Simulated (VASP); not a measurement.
# H10C2S in VASP: further runs

H10C2S is run at these levels: LDA; tasks: single point.

All numbers are computed with VASP 6.6.1; they aren't measurements. Logs are shortened: lines on timing, memory, paths and dates and some standing lists are left out, and cuts for length are marked.

## (1) The cell of the first run

The cell holds a disordered packing, 39 atoms: a = 8.233 Å, b = 8.233 Å, c = 8.233 Å, α = 90.00°, β = 90.00°, γ = 90.00°.

## (2) Single point, LDA

File INCAR:

```
SYSTEM = H10C2S
ALGO = Normal ; EDIFF = 1E-6
ENCUT = 520 ; GGA = CA
GGA_COMPAT = .False. ; ISIF = 2
ISMEAR = -1 ; LASPH = .True.
LCHARG = .False. ; LREAL = Auto
LWAVE = .False. ; NBANDS = 61
NELM = 120 ; PREC = Accurate
SIGMA = 0.05
```

File KPOINTS:

```
k-points
0
Gamma
  1 1 1
  0 0 0
```

File POSCAR:

```
H10C2S
1.0
    8.2327460000      0.0000000000      0.0000000000
    0.0000000000      8.2327460000      0.0000000000
    0.0000000000      0.0000000000      8.2327460000
S H C
3 30 6
Direct
    0.9200696827      0.0798032637      0.2314537580
    0.6947985520      0.5854182796      0.2244087210
    0.6652579832      0.3891046803      0.6003100302
    1.0504028668      0.0740700612      0.1328596801
    0.9773774145     -0.0516109692      0.3123137772
    0.6603871904      0.4309254774      0.2307249610
    0.6056302478      0.6015611316      0.0910388830
    0.7865176455      0.3216788177      0.5140812069
    0.6143029312      0.5003312382      0.4863869236
    0.4180136251      0.0442136803      0.0000971729
    0.2285628635     -0.0609760097      0.0705839825
    0.2365917763      0.0407518949     -0.1294586278
    0.2497951473      0.1436580213      0.0694543473
    0.6918226312      0.9136805630      0.4103855506
    0.5534119478      0.9873011994      0.5501930947
    0.7367894017      0.8753094047      0.6049621839
    0.5718140703      0.7797276875      0.4960677762
    0.3225533741      0.5060644407      0.1938356898
    0.2081808427      0.6052537027      0.3625278856
    0.1977104602      0.6657681410      0.1445690174
    0.3717714600      0.7178649748      0.2725457581
    0.3420486919      0.0580972618      0.4911969834
    0.1316328719      0.1133522157      0.4737301503
    0.1768061349     -0.0614618743      0.5927669820
    0.2039416739     -0.0728918395      0.3787436173
    0.9682188665      0.8579518911      0.8248159241
    0.8825487875      0.6741250125      0.7209502152
    1.0463458972      0.6661082463      0.8908935123
    1.0976167612      0.7260639403      0.7014791905
    0.0059275484      0.4772526688      0.7158850765
    0.1663114591      0.3645928102      0.6729953772
    0.0161671452      0.3415020942      0.5336008180
   -0.0085147775      0.2534877184      0.7230880195
    0.2825424227      0.0437521090     -0.0012025149
    0.6366405571      0.8949869217      0.5199358756
    0.2751815737      0.6175217843      0.2492485496
    0.2126993837      0.0062433604      0.4872493333
    0.9869125077      0.7303274023      0.7836753375
    0.0390270755      0.3590661002      0.6628408067
```

Potentials or basis: VASP PAW LDA potentials, release 64 (S, H, C).

Run with:

```console
cat potpaw_LDA.64/S/POTCAR potpaw_LDA.64/H/POTCAR potpaw_LDA.64/C/POTCAR > POTCAR
mpirun -np 1 vasp_gam > vasp.out
```

OUTCAR:

```text
SYSTEM = H10C2S
   EDIFF = 1E-6
   ENCUT = 520
   GGA = CA
   ISIF = 2
   ISMEAR = -1
   LASPH = .True.
   LREAL = Auto
   NELM = 120
   PREC = Accurate

 ion  position               nearest neighbor table
   1  0.920  0.080  0.231-   4 1.35   5 1.36
   2  0.695  0.585  0.224-   6 1.30   7 1.33
   3  0.665  0.389  0.600-   8 1.34   9 1.38
   4  0.050  0.074  0.133-   1 1.35
   5  0.977  0.948  0.312-   1 1.36
   6  0.660  0.431  0.231-   2 1.30
   7  0.606  0.602  0.091-   2 1.33
   8  0.787  0.322  0.514-   3 1.34
   9  0.614  0.500  0.486-   3 1.38
[... 22 lines left out ...]
  32  0.016  0.342  0.534-  39 1.09
  33  0.991  0.253  0.723-  39 1.07
  34  0.283  0.044  0.999-  13 1.04  10 1.12  12 1.12  11 1.14
  35  0.637  0.895  0.520-  14 1.02  15 1.05  16 1.09  17 1.11
  36  0.275  0.618  0.249-  19 1.09  18 1.10  20 1.14  21 1.16
  37  0.213  0.006  0.487-  24 1.07  25 1.11  23 1.11  22 1.15
  38  0.987  0.730  0.784-  27 1.10  26 1.11  29 1.14  28 1.14
  39  0.039  0.359  0.663-  31 1.05  33 1.07  32 1.09  30 1.10

  LATTYP: Found a simple cubic cell.
 ALAT       =     8.2327460000

  Lattice vectors:

 A1 = (   8.2327460000,   0.0000000000,   0.0000000000)
 A2 = (   0.0000000000,   8.2327460000,   0.0000000000)
 A3 = (   0.0000000000,   0.0000000000,   8.2327460000)

Analysis of symmetry for initial positions (statically):
=====================================================================
 Subroutine PRICEL returns:
 Original cell was already a primitive cell.

 Routine SETGRP: Setting up the symmetry group for a
 simple cubic supercell.

 Subroutine GETGRP returns: Found  1 space group operations
 (whereof  1 operations were pure point group operations)
 out of a pool of 48 trial point group operations.

The static configuration has the point symmetry C_1 .

Analysis of symmetry for dynamics (positions and initial velocities):
=====================================================================
 Subroutine PRICEL returns:
 Original cell was already a primitive cell.

 Routine SETGRP: Setting up the symmetry group for a
 simple cubic supercell.

 Subroutine GETGRP returns: Found  1 space group operations
 (whereof  1 operations were pure point group operations)
 out of a pool of 48 trial point group operations.

The dynamic configuration has the point symmetry C_1 .

 Subroutine INISYM returns: Found  1 space group operations
 (whereof  1 operations are pure point group operations),
 and found     1 'primitive' translations

----------------------------------------------------------------------------------------

                                     Primitive cell

  volume of cell :     557.9999

  direct lattice vectors                    reciprocal lattice vectors
     8.232746000  0.000000000  0.000000000     0.121466155  0.000000000  0.000000000
     0.000000000  8.232746000  0.000000000     0.000000000  0.121466155  0.000000000
     0.000000000  0.000000000  8.232746000     0.000000000  0.000000000  0.121466155

  length of vectors
     8.232746000  8.232746000  8.232746000     0.121466155  0.121466155  0.121466155

  position of ions in fractional coordinates (direct lattice)
     0.920069683  0.079803264  0.231453758
     0.694798552  0.585418280  0.224408721
     0.665257983  0.389104680  0.600310030
     0.050402867  0.074070061  0.132859680
     0.977377414  0.948389031  0.312313777
     0.660387190  0.430925477  0.230724961
[... 31 lines left out ...]
     0.986912508  0.730327402  0.783675337
     0.039027076  0.359066100  0.662840807

  ion indices of the primitive-cell ions
   primitive index   ion index
                 1           1
                 2           2
                 3           3
                 4           4
                 5           5
                 6           6
[... 31 lines left out ...]
                38          38
                39          39

----------------------------------------------------------------------------------------

 KPOINTS: k-points

Automatic generation of k-mesh.
 Grid dimensions read from file:
 generate k-points for:    1    1    1

 Generating k-lattice:

  Cartesian coordinates                     Fractional coordinates (reciprocal lattice)
     0.121466155  0.000000000  0.000000000     1.000000000  0.000000000  0.000000000
     0.000000000  0.121466155  0.000000000     0.000000000  1.000000000  0.000000000
     0.000000000  0.000000000  0.121466155     0.000000000  0.000000000  1.000000000

  Length of vectors
     0.121466155  0.121466155  0.121466155

  Shift w.r.t. Gamma in fractional coordinates (k-lattice)
     0.000000000  0.000000000  0.000000000

 Subroutine IBZKPT returns following result:
 ===========================================

 Found      1 irreducible k-points:

 Following reciprocal coordinates:
            Coordinates               Weight
  0.000000  0.000000  0.000000      1.000000
   k-points           NKPTS =      1   k-points in BZ     NKDIM =      1   number of bands    NBANDS=     61
   number of dos      NEDOS =    301   number of ions     NIONS =     39
   total plane-waves  NPLWV = 262144
   dimension x,y,z NGX =    64 NGY =   64 NGZ =   64
   dimension x,y,z NGXF=   128 NGYF=  128 NGZF=  128
   ions per type =               3  30   6
   NGX,Y,Z   is equivalent  to a cutoff of  12.92, 12.92, 12.92 a.u.
   NGXF,Y,Z  is equivalent  to a cutoff of  25.85, 25.85, 25.85 a.u.
 SYSTEM =  H10C2S
   PREC   = accura    normal or accurate (medium, high low for compatibility)
   ISTART =      0    job   : 0-new  1-cont  2-samecut
   ICHARG =      2    charge: 1-file 2-atom 10-const
   ISPIN  =      1    spin polarized calculation?
   LNONCOLLINEAR =      F non collinear calculations
   LSORBIT =      F    spin-orbit coupling
   LASPH  =      T    aspherical Exc in radial PAW
   ENCUT  =  520.0 eV  38.22 Ry    6.18 a.u.  15.31 15.31 15.31*2*pi/ulx,y,z
   NELM   =    120;   NELMIN=  2; NELMDL= -5     # of ELM steps
   EDIFF  = 0.1E-05   stopping-criterion for ELM
   LREAL  =      T    real-space projection
   EDIFFG = 0.1E-04   stopping-criterion for IOM
   NSW    =      0    number of steps for IOM
   IBRION =     -1    ionic relax: 0-MD 1-quasi-New 2-CG
   NFREE  =      0    steps in history (QN), initial steepest desc. (CG)
   ISIF   =      2    stress and relaxation
   ISYM   =      2    0-nonsym 1-usesym 2-fastsym
   POTIM  = 0.5000    time-step for ionic-motion
   TEBEG  =    0.0;   TEEND  =   0.0 temperature during run
   PSTRESS=    0.0 pullay stress
   NELECT =      72.0000    total number of electrons
   NUPDOWN=      -1.0000    fix difference up-down
   EMIN   =  10.00;   EMAX   =-10.00  energy-range for DOS
   EFERMI =   0.00;   METHOD = LEGACY
   ISMEAR =    -1;   SIGMA  =   0.05  broadening in eV -4-tet -1-fermi 0-gaus
   EFERMI_NEDOS =   21; number of points for ismear=-14 and -15
   IALGO  =     38    algorithm
   IMIX   =      4    mixing-type and parameters
     AMIX     =   0.40;   BMIX     =  1.00
     AMIX_MAG =   1.60;   BMIX_MAG =  1.00
  volume/ion in A,a.u.               =      14.31        96.55
  Fermi-wavevector in a.u.,A,eV,Ry     =   0.827258  1.563291  9.311225  0.684356
  Thomas-Fermi vector in A             =   1.939431
   LORBIT       =      0    0 simple, 1 ext, 2 COOP (PROOUT), +10 PAW based schemes
   GGA     = CA    functional components
   LHFCALC =     F    Hartree Fock is set to
   AEXX    =    0.0000 exact exchange contribution
   IVDW    =     0    specifies the selected vdW correction
   LEPSILON=     F    determine dielectric tensor
   LRPA    =     F    only Hartree local field effects (RPA)
 non-spin polarized calculation
  energy-cutoff  :      520.00
  volume of cell :      558.00
 maximum number of plane-waves:      7578
 NGX is ok and might be reduce to    64
   NGX = 31   NGY = 31   NGZ = 31

 number of electron      71.9999998 magnetization

 Free energy of the ion-electron system (eV)
  ---------------------------------------------------
  ext. energy  EPLUGINS =         0.00000000
  ---------------------------------------------------
  free energy    TOTEN  =      -183.06060585 eV

  energy without entropy =     -183.06060585  energy(sigma->0) =     -183.06060585

 E-fermi :  -2.2149     XC(G=0):  -6.0340

 val. band max:       -3.4038505480   @ k =   0.0000   0.0000   0.0000
 cond. band min:       0.5494589362   @ k =   0.0000   0.0000   0.0000
 fundamental gap:      3.9533094842
 Fermi energy:        -2.2148513553

 k-point     1 :       0.0000    0.0000    0.0000
  band No.  band energies     occupation
      1     -16.3090      2.00000
      2     -15.9992      2.00000
      3     -15.5653      2.00000
      4     -14.7200      2.00000
      5     -14.6455      2.00000
      6     -14.5018      2.00000
[... 40 lines left out ...]
     47       3.2529      0.00000
     48       3.4219      0.00000
 [bands above 48 left out]

------------------------ aborting loop because EDIFF is reached ----------------------------------------

  FORCE on cell =-STRESS in cart. coord.  units (eV):
  Direction    XX          YY          ZZ          XY          YZ          ZX
  --------------------------------------------------------------------------------------
  -------------------------------------------------------------------------------------
  Total        3.0501464      1.6158005      2.0854093     -2.9503361     -1.7990901     -2.6390017
  in kB        8.7578422      4.6394251      5.9878062     -8.4712583     -5.1657020     -7.5773284
  external PRESSURE =       6.4616912 kB  Pullay stress =       0.0000000 kB

 VOLUME and BASIS-vectors are now :
 -----------------------------------------------------------------------------
  energy-cutoff  :      520.00
  volume of cell :      558.00
      direct lattice vectors                 reciprocal lattice vectors
     8.232746000  0.000000000  0.000000000     0.121466155  0.000000000  0.000000000
     0.000000000  8.232746000  0.000000000     0.000000000  0.121466155  0.000000000
     0.000000000  0.000000000  8.232746000     0.000000000  0.000000000  0.121466155

 POSITION                                       TOTAL-FORCE (eV/Angst)
 -----------------------------------------------------------------------------------
      7.57470      0.65700      1.90550        -0.564892     -0.080476     -0.017528
      5.72010      4.81960      1.84750         0.811989      1.137920      0.294129
      5.47690      3.20340      4.94220        -0.677066      0.192067      0.310336
      0.41495      0.60980      1.09380         0.052729      0.126290     -0.118776
      8.04650      7.80785      2.57120        -0.188690      0.089702      0.002972
      5.43680      3.54770      1.89950        -0.220984     -1.350859      0.070199
[... 31 lines left out ...]
      8.12500      6.01260      6.45180         2.210321      0.299610      0.442275
      0.32130      2.95610      5.45700        -0.066610      0.604244     -0.216412
 -----------------------------------------------------------------------------------
    total drift:                               -0.002120      0.009422     -0.006583

  FREE ENERGIE OF THE ION-ELECTRON SYSTEM (eV)
  ---------------------------------------------------
  free  energy   TOTEN  =      -183.0606058454 eV

  energy  without entropy=     -183.0606058452  energy(sigma->0) =     -183.06060585
```

It took 27 s on 1 thread of Intel Xeon 6975P-C (Granite Rapids), shared host; peak memory 0.4 GiB.

Results:

```yaml
Free_energy: -183.0606 eV
Pressure: 0.6 GPa
Largest_force: 3.298 eV/Å
Band_gap_on_the_k_mesh: 3.95 eV
```

Forces on the atoms (eV/Å):
```
S   -0.565 -0.080 -0.018
S    0.812  1.138  0.294
S   -0.677  0.192  0.310
H    0.053  0.126 -0.119
H   -0.189  0.090  0.003
H   -0.221 -1.351  0.070
H   -0.324  0.189 -0.535
H   -0.043  0.181 -0.364
H    0.292 -0.393  0.046
H   -0.483 -0.421 -0.065
H    0.781  0.272 -0.744
H    0.132  0.287  0.782
H   -0.706  2.118  0.611
H    1.280  0.991 -2.874
H   -0.731  1.166  0.538
H   -0.168  0.030  0.493
H   -0.065  0.075  0.458
H    0.394 -0.152  0.632
H   -0.365 -0.399  0.053
H    0.175 -0.123  1.140
H   -0.833 -1.471 -0.393
H   -1.186 -0.709  0.247
H    0.158 -0.441 -0.036
H    0.065 -0.404  0.792
H    0.053  0.155  0.192
H   -0.167 -0.391 -0.330
H    0.068 -0.028  0.517
H   -1.267  0.061 -0.517
H   -0.945  0.352  0.056
H   -0.751 -0.497 -0.371
H    1.912 -0.523  0.237
H   -0.272  0.446 -0.377
H   -0.299 -0.452  0.690
C    0.510 -2.282 -0.730
C   -0.237 -2.232  1.406
C    0.432  2.206 -1.381
C    1.231  1.370 -0.942
C    2.210  0.300  0.442
C   -0.067  0.604 -0.216
```

Stress tensor (GPa, compression positive):
```
 0.88 -0.85 -0.76
-0.85  0.46 -0.52
-0.76 -0.52  0.60
```

Levels at points of the mesh, in eV from the valence-band top:
| k point | band 33 | band 34 | band 35 | band 36 | band 37 | band 38 | band 39 | band 40 |
| --- | --- | --- | --- | --- | --- | --- | --- | --- |
| (0.00, 0.00, 0.00) | -2.36 | -0.36 | -0.25 | 0.00 | 3.95 | 4.99 | 5.09 | 5.48 |

Caveat: the k points lie up to 0.76 Å⁻¹ apart.

## (3) Single point, LDA

File INCAR:

```
PREC = Accurate
ENCUT = 520
EDIFF = 1E-6
ISMEAR = -1
SIGMA = 0.05
LREAL = Auto
LASPH = True
NELM = 120
ALGO = Normal
ISIF = 2
LWAVE = False
LCHARG = True
LELF = True
LVHAR = True
NBANDS = 61
GGA_COMPAT = False
```

File KPOINTS:

```
regular mesh
0
Gamma
  1 1 1
```

File POSCAR:

```
H10C2S
1.0
    8.2327460000      0.0000000000      0.0000000000
    0.0000000000      8.2327460000      0.0000000000
    0.0000000000      0.0000000000      8.2327460000
S H C
3 30 6
Direct
    0.8858162271      0.1002460175      0.2089217862
    0.6927093342      0.5692389878      0.2381343965
    0.6577270816      0.3687955392      0.5931435271
    1.0359119545      0.0532507623      0.2082780156
    0.8589965001      0.0231514491      0.3538066157
    0.6365919706      0.4227872450      0.1730163909
    0.6621848895      0.6503905258      0.0960797284
    0.7997210165      0.4148190652      0.5319124385
    0.6020834361      0.5000154262      0.5033435988
    0.3649936485      0.0371200569     -0.1731135638
    0.2140233647     -0.0855486128     -0.0361118878
    0.1551365729      0.0753818957     -0.1737451878
    0.2486290722      0.1215876209     -0.0040326763
    0.5842522045      0.8816863778      0.3911817515
    0.7034347956      0.9852484214      0.5338923368
    0.7439680515      0.7742131240      0.4770340297
    0.5617202328      0.8279254577      0.5996541130
    0.2673834465      0.6105982135      0.1538247384
    0.3426195828      0.5380100394      0.3458870224
    0.1989494149      0.7187759710      0.3299263696
    0.3977895103      0.7400689879      0.2558684551
    0.3522397023      0.0644135019      0.4929703892
    0.1447633633      0.0454040487      0.5780817239
    0.2787040922     -0.1228751622      0.5841064452
    0.1789560859     -0.0504084542      0.4020286791
    1.0044279272      0.8891686929      0.7388664730
    0.9159762733      0.6975193939      0.7145368022
    0.9311595426      0.7650667226      0.9062954208
    1.1165776279      0.7239139893      0.8033892944
    0.0377273877      0.4443474875      0.6759591514
    0.1400747697      0.2574475151      0.7396681496
    0.1506301786      0.3603779347      0.5401235505
   -0.0315812002      0.2493457226      0.6054723418
    0.2519086584      0.0320670649     -0.0936139655
    0.6521882249      0.8647175560      0.5017645388
    0.2950534366      0.6503176461      0.2746592692
    0.2426772307     -0.0171145812      0.5116883237
    0.9973950368      0.7713100829      0.7926759796
    0.0717379110      0.3212658328      0.6451674812
```

Potentials or basis: VASP PAW LDA potentials, release 64 (S, H, C).

Run with:

```console
cat potpaw_LDA.64/S/POTCAR potpaw_LDA.64/H/POTCAR potpaw_LDA.64/C/POTCAR > POTCAR
mpirun -np 1 vasp_gam > vasp.out
```

Run time: 28 s. Hardware: 1 thread of Intel Xeon 6975P-C (Granite Rapids), shared host; peak memory 0.4 GiB.

The run converged. Its results:

```
Free energy            : -183.2387 eV
Pressure               : 0.5 GPa
Largest force          : 2.397 eV/Å
Band gap on the k mesh : 4.01 eV
```

Forces in eV/Å, atoms in the order of the input:
```
S   -1.572  0.289  0.359
S   -0.157 -0.818 -0.933
S   -0.630  0.628 -0.306
H    1.617 -0.458 -0.088
H   -0.008  0.166 -0.309
H    0.390  0.852  0.383
H    0.065 -0.149  0.343
H    0.756 -0.150 -0.058
H   -0.352 -0.495  0.336
H   -0.737 -0.379  1.062
H    0.583  0.453 -0.603
H   -0.277 -0.524 -0.138
H    0.613  1.486  1.691
H   -0.494  0.087 -0.673
H    0.023 -0.340  0.111
H    0.464 -0.362  0.250
H    0.901  0.104 -0.723
H   -0.583 -0.387 -0.836
H   -0.667  1.539 -0.597
H   -0.790 -0.074  0.436
H   -0.520 -0.750  0.435
H   -0.976 -0.520 -0.016
H    0.429  0.248  0.219
H    0.000 -0.199 -0.174
H    0.292 -0.376 -0.835
H   -0.111  1.009 -0.089
H    0.510 -0.144 -0.227
H    0.087  0.495  0.745
H    1.115 -0.741  0.075
H   -0.714  0.380  1.048
H    0.097  0.374 -0.036
H   -0.161 -1.128  0.273
H   -0.185 -0.151 -0.214
C    0.057 -1.074 -1.519
C   -0.848  0.647  1.158
C    2.301 -0.377  0.556
C    0.284  0.851  0.636
C   -1.836 -0.863 -0.607
C    1.033  0.851 -1.134
```

Stress tensor (GPa, compression positive):
```
 0.92 -1.21  0.66
-1.21 -0.13  1.63
 0.66  1.63  0.59
```

Levels at points of the mesh, in eV from the valence-band top:
| k point | band 32 | band 33 | band 34 | band 35 | band 36 | band 37 | band 38 | band 39 | band 40 | band 41 |
| --- | --- | --- | --- | --- | --- | --- | --- | --- | --- | --- |
| (0.00, 0.00, 0.00) | -2.47 | -2.15 | -0.32 | -0.24 | 0.00 | 4.01 | 4.77 | 5.11 | 5.22 | 5.92 |

Caveat: the k points lie up to 0.76 Å⁻¹ apart.

(Part 1 of 2 ends here.)
